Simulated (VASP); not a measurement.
# WSeS in VASP: single point with PBEsol+D3(BJ)

Aim: the single point of WSeS with PBEsol+D3(BJ).

Program: VASP 6.6.1. These are calculated values, not measurements. Logs are shortened: lines on timing, memory, paths and dates and some standing lists are left out, and cuts for length are marked.

## 1. The cell of the first run

The cell holds a slab with vacuum, 3 atoms: a = 3.153 Å, b = 3.153 Å, c = 24.540 Å, α = 90.00°, β = 90.00°, γ = 120.00°.

## 2. Single point, PBEsol+D3(BJ)

INCAR reads:

```
ALGO     = Normal         # electronic algorithm
DIPOL    = 0.5 0.5 0.632
EDIFF    = 1E-6           # SCF threshold, eV
ENCUT    = 400            # plane-wave cutoff, eV
GGA      = PS             # functional
GGA_COMPAT= False        
IDIPOL   = 3            
ISIF     = 2              # what is computed and relaxed
ISMEAR   = 0              # smearing method
IVDW     = 12             # dispersion correction
LASPH    = True           # aspherical terms in the spheres
LCHARG   = False          # write CHGCAR
LDIPOL   = True         
LREAL    = False          # projectors in reciprocal space
LWAVE    = False          # write WAVECAR
NBANDS   = 20             # bands
NELM     = 120            # most SCF steps
NELMDL   = -8           
PREC     = Accurate       # precision mode
SIGMA    = 0.04           # smearing width, eV
```

KPOINTS reads:

```
k-points
0
Gamma
  12 12 1
```

POSCAR reads:

```
WSeS
1.0
    3.1525916667      0.0000000000      0.0000000000
   -1.5762958334      2.7302244712      0.0000000000
    0.0000000000      0.0000000000     24.5400000000
S W Se
1 1 1
Direct
    0.6666666667      0.3333333333      0.5666237332
    0.3333333333      0.6666666667      0.6296881227
    0.6666666667      0.3333333333      0.6999351081
```

Potentials or basis: VASP PAW PBE potentials, release 64 (S, W_sv, Se).

Command:

```
> cat potpaw_PBE.64/S/POTCAR potpaw_PBE.64/W_sv/POTCAR potpaw_PBE.64/Se/POTCAR > POTCAR
> mpirun -np 1 vasp_std > vasp.out
```

OUTCAR:

```text
EDIFF = 1E-6
   ENCUT = 400
   GGA = PS
   ISIF = 2
   ISMEAR = 0
   IVDW = 12
   LASPH = True
   LREAL = False
   NELM = 120
   NELMDL = -8
   PREC = Accurate
 IVDW          = 12

 ion  position               nearest neighbor table
   1  0.667  0.333  0.567-   2 2.39   2 2.39   2 2.39
   2  0.333  0.667  0.630-   1 2.39   1 2.39   1 2.39   3 2.51   3 2.51   3 2.51
   3  0.667  0.333  0.700-   2 2.51   2 2.51   2 2.51

  LATTYP: Found a hexagonal cell.
 ALAT       =     3.1525916667
 C/A-ratio  =     7.7840718350

  Lattice vectors:

 A1 = (   3.1525916667,   0.0000000000,   0.0000000000)
 A2 = (  -1.5762958334,   2.7302244712,   0.0000000000)
 A3 = (   0.0000000000,   0.0000000000,  24.5400000000)

Analysis of symmetry for initial positions (statically):
=====================================================================
 Subroutine PRICEL returns:
 Original cell was already a primitive cell.

 Routine SETGRP: Setting up the symmetry group for a
 hexagonal supercell.

 Subroutine GETGRP returns: Found  6 space group operations
 (whereof  6 operations were pure point group operations)
 out of a pool of 24 trial point group operations.

The static configuration has the point symmetry C_3v.

Analysis of symmetry for dynamics (positions and initial velocities):
=====================================================================
 Subroutine PRICEL returns:
 Original cell was already a primitive cell.

 Routine SETGRP: Setting up the symmetry group for a
 hexagonal supercell.

 Subroutine GETGRP returns: Found  6 space group operations
 (whereof  6 operations were pure point group operations)
 out of a pool of 24 trial point group operations.

The dynamic configuration has the point symmetry C_3v.

 Subroutine INISYM returns: Found  6 space group operations
 (whereof  6 operations are pure point group operations),
 and found     1 'primitive' translations

----------------------------------------------------------------------------------------

                                     Primitive cell

  volume of cell :     211.2227

  direct lattice vectors                    reciprocal lattice vectors
     3.152591667  0.000000000  0.000000000     0.317199341  0.183135125  0.000000000
    -1.576295833  2.730224471  0.000000000     0.000000000  0.366270250  0.000000000
     0.000000000  0.000000000 24.540000000     0.000000000  0.000000000  0.040749796

  length of vectors
     3.152591667  3.152591667 24.540000000     0.366270250  0.366270250  0.040749796

  position of ions in fractional coordinates (direct lattice)
     0.666666667  0.333333333  0.566623733
     0.333333333  0.666666667  0.629688123
     0.666666667  0.333333333  0.699935108

  ion indices of the primitive-cell ions
   primitive index   ion index
                 1           1
                 2           2
                 3           3

----------------------------------------------------------------------------------------

 KPOINTS: k-points

Automatic generation of k-mesh.
 Grid dimensions read from file:
 generate k-points for:   12   12    1

 Generating k-lattice:

  Cartesian coordinates                     Fractional coordinates (reciprocal lattice)
     0.026433278  0.015261260  0.000000000     0.083333333  0.000000000  0.000000000
     0.000000000  0.030522521  0.000000000     0.000000000  0.083333333  0.000000000
     0.000000000  0.000000000  0.040749796     0.000000000  0.000000000  1.000000000

  Length of vectors
     0.030522521  0.030522521  0.040749796

  Shift w.r.t. Gamma in fractional coordinates (k-lattice)
     0.000000000  0.000000000  0.000000000

 Subroutine IBZKPT returns following result:
 ===========================================

 Found     19 irreducible k-points:

 Following reciprocal coordinates:
            Coordinates               Weight
  0.000000  0.000000  0.000000      1.000000
  0.083333  0.000000  0.000000      6.000000
  0.166667  0.000000  0.000000      6.000000
  0.250000  0.000000  0.000000      6.000000
  0.333333  0.000000  0.000000      6.000000
  0.416667  0.000000  0.000000      6.000000
[... 11 lines left out ...]
  0.333333  0.250000  0.000000     12.000000
  0.333333  0.333333  0.000000      2.000000
   k-points           NKPTS =     19   k-points in BZ     NKDIM =     19   number of bands    NBANDS=     20
   number of dos      NEDOS =    301   number of ions     NIONS =      3
   total plane-waves  NPLWV =  92160
   dimension x,y,z NGX =    24 NGY =   24 NGZ =  160
   dimension x,y,z NGXF=    48 NGYF=   48 NGZF=  320
   ions per type =               1   1   1
   NGX,Y,Z   is equivalent  to a cutoff of  12.66, 12.66, 10.84 a.u.
   NGXF,Y,Z  is equivalent  to a cutoff of  25.31, 25.31, 21.68 a.u.
 SYSTEM =  unknown system
   PREC   = accura    normal or accurate (medium, high low for compatibility)
   ISTART =      0    job   : 0-new  1-cont  2-samecut
   ICHARG =      2    charge: 1-file 2-atom 10-const
   ISPIN  =      1    spin polarized calculation?
   LNONCOLLINEAR =      F non collinear calculations
   LSORBIT =      F    spin-orbit coupling
   LASPH  =      T    aspherical Exc in radial PAW
   ENCUT  =  400.0 eV  29.40 Ry    5.42 a.u.   5.14  5.14 40.02*2*pi/ulx,y,z
   NELM   =    120;   NELMIN=  2; NELMDL= -8     # of ELM steps
   EDIFF  = 0.1E-05   stopping-criterion for ELM
   LREAL  =      F    real-space projection
   EDIFFG = 0.1E-04   stopping-criterion for IOM
   NSW    =      0    number of steps for IOM
   IBRION =     -1    ionic relax: 0-MD 1-quasi-New 2-CG
   NFREE  =      0    steps in history (QN), initial steepest desc. (CG)
   ISIF   =      2    stress and relaxation
   ISYM   =      2    0-nonsym 1-usesym 2-fastsym
   POTIM  = 0.5000    time-step for ionic-motion
   TEBEG  =    0.0;   TEEND  =   0.0 temperature during run
   PSTRESS=    0.0 pullay stress
   NELECT =      26.0000    total number of electrons
   NUPDOWN=      -1.0000    fix difference up-down
   EMIN   =  10.00;   EMAX   =-10.00  energy-range for DOS
   EFERMI =   0.00;   METHOD = LEGACY
   ISMEAR =     0;   SIGMA  =   0.04  broadening in eV -4-tet -1-fermi 0-gaus
   EFERMI_NEDOS =   21; number of points for ismear=-14 and -15
   IALGO  =     38    algorithm
   IMIX   =      4    mixing-type and parameters
     AMIX     =   0.40;   BMIX     =  1.00
     AMIX_MAG =   1.60;   BMIX_MAG =  1.00
  volume/ion in A,a.u.               =      70.41       475.13
  Fermi-wavevector in a.u.,A,eV,Ry     =   0.814365  1.538927  9.023251  0.663190
  Thomas-Fermi vector in A             =   1.924259
   LORBIT       =      0    0 simple, 1 ext, 2 COOP (PROOUT), +10 PAW based schemes
   GGA     = PS    functional components
   LHFCALC =     F    Hartree Fock is set to
   AEXX    =    0.0000 exact exchange contribution
   IVDW    =    12    specifies the selected vdW correction
   LEPSILON=     F    determine dielectric tensor
   LRPA    =     F    only Hartree local field effects (RPA)
 non-spin polarized calculation
 Gauss-broadening in eV      SIGMA  =   0.04
  energy-cutoff  :      400.00
  volume of cell :      211.22
 maximum number of plane-waves:      3862
 NGX is ok and might be reduce to    24
   NGX = 11   NGY = 11   NGZ = 81

 dipolmoment           0.000000      0.000000      0.000018 electrons x Angstroem

 number of electron      25.9999995 magnetization

 dipolmoment           0.000000      0.000000     -0.033015 electrons x Angstroem

 Free energy of the ion-electron system (eV)
  ---------------------------------------------------
  ext. energy  EPLUGINS =         0.00000000
  ---------------------------------------------------
  free energy    TOTEN  =       -24.18194213 eV

  energy without entropy =      -24.18194213  energy(sigma->0) =      -24.18194213

 E-fermi :  -1.9317     XC(G=0):  -3.3084

 val. band max:       -2.2608766681   @ k =   0.3333   0.3333   0.0000
 cond. band min:      -0.5093379836   @ k =   0.1667   0.1667   0.0000
 fundamental gap:      1.7515386845
 Fermi energy:        -1.9316975136

 k-point     1 :       0.0000    0.0000    0.0000
  band No.  band energies     occupation
      1     -76.0791      2.00000
      2     -40.3986      2.00000
      3     -40.1602      2.00000
      4     -40.1602      2.00000
      5     -17.3692      2.00000
      6     -15.7926      2.00000
[... 12 lines left out ...]
     19       3.0639      0.00000
     20       3.1475      0.00000

 k-point     2 :       0.0833    0.0000    0.0000
  band No.  band energies     occupation
      1     -76.0778      2.00000
      2     -40.3939      2.00000
      3     -40.1856      2.00000
      4     -40.1660      2.00000
      5     -17.2472      2.00000
      6     -15.7355      2.00000
[... 12 lines left out ...]
     19       3.2791      0.00000
     20       3.3090      0.00000

 k-point     3 :       0.1667    0.0000    0.0000
  band No.  band energies     occupation
      1     -76.0742      2.00000
      2     -40.3809      2.00000
      3     -40.2546      2.00000
      4     -40.1821      2.00000
      5     -16.8973      2.00000
      6     -15.5724      2.00000
[... 12 lines left out ...]
     19       3.6998      0.00000
     20       3.7540      0.00000

 k-point     4 :       0.2500    0.0000    0.0000
  band No.  band energies     occupation
      1     -76.0694      2.00000
      2     -40.3632      2.00000
      3     -40.3474      2.00000
      4     -40.2039      2.00000
      5     -16.3683      2.00000
      6     -15.3305      2.00000
[... 314 lines left out ...]
 k-point    18 :       0.3333    0.2500    0.0000
  band No.  band energies     occupation
      1     -76.0579      2.00000
      2     -40.4653      2.00000
      3     -40.3549      2.00000
      4     -40.3210      2.00000
      5     -14.7459      2.00000
      6     -14.5724      2.00000
[... 12 lines left out ...]
     19       5.3970      0.00000
     20       6.6622      0.00000

 k-point    19 :       0.3333    0.3333    0.0000
  band No.  band energies     occupation
      1     -76.0572      2.00000
      2     -40.4355      2.00000
      3     -40.4003      2.00000
      4     -40.3186      2.00000
      5     -14.6467      2.00000
      6     -14.5031      2.00000
[... 12 lines left out ...]
     19       4.8167      0.00000
     20       6.9295      0.00000

------------------------ aborting loop because EDIFF is reached ----------------------------------------

 vacuum level on the upper side and lower side of the slab       (xc-potential included)        -0.353         0.327

 Edisp (eV)   -0.83169

 E8    (eV) :    -0.5709

  FORCE on cell =-STRESS in cart. coord.  units (eV):
  Direction    XX          YY          ZZ          XY          YZ          ZX
  --------------------------------------------------------------------------------------
  -------------------------------------------------------------------------------------
  Total       1.01059     1.01059     0.24356    -0.00000     0.00000     0.00000
  in kB       7.66555     7.66555     1.84743    -0.00000     0.00000     0.00000
  external pressure =        5.73 kB  Pullay stress =        0.00 kB

 VOLUME and BASIS-vectors are now :
 -----------------------------------------------------------------------------
  energy-cutoff  :      400.00
  volume of cell :      211.22
      direct lattice vectors                 reciprocal lattice vectors
     3.152591667  0.000000000  0.000000000     0.317199341  0.183135125  0.000000000
    -1.576295833  2.730224471  0.000000000     0.000000000  0.366270250  0.000000000
     0.000000000  0.000000000 24.540000000     0.000000000  0.000000000  0.040749796

 POSITION                                       TOTAL-FORCE (eV/Angst)
 -----------------------------------------------------------------------------------
      1.57630      0.91007     13.90495         0.000000     -0.000000     -0.089387
     -0.00000      1.82015     15.45255        -0.000000      0.000000      0.010883
      1.57630      0.91007     17.17641         0.000000     -0.000000      0.078504
 -----------------------------------------------------------------------------------
    total drift:                                0.000000      0.000000     -0.000107

  FREE ENERGIE OF THE ION-ELECTRON SYSTEM (eV)
  ---------------------------------------------------
  free  energy   TOTEN  =       -25.0136302058 eV

  energy  without entropy=      -25.0136302058  energy(sigma->0) =      -25.01363021

 vacuum level on the upper side and lower side of the slab         2.714         3.420
```

Wall time 2.1 min (1 thread of Intel Xeon (Emerald Rapids), shared host); peak memory 0.32 GiB.

What came out:

| Quantity | Value |
| --- | --- |
| Free energy | -25.0136 eV |
| Largest force | 0.089 eV/Å |
| Band gap on the k mesh | 1.75 eV (least direct gap 2.08 eV) |
| Dispersion energy per atom | -0.277 eV |

Forces on the atoms (eV/Å):
```
S    0.000  0.000 -0.089
W    0.000  0.000  0.011
Se   0.000  0.000  0.079
```

Levels at points of the mesh, in eV from the valence-band top:
```
           k point  band 10  band 11  band 12  band 13  band 14  band 15  band 16  band 17
(0.00, 0.00, 0.00)    -2.51    -1.07    -1.07    -0.34     3.18     3.18     3.47     3.47
(0.50, 0.00, 0.00)    -3.19    -2.32    -0.99    -0.78     3.05     3.15     4.01     4.82
```

Caveat: the PAW data sets were made with another functional, which shifts forces and pressure a little; spin-orbit coupling is left out, which moves the levels of the heavy elements.
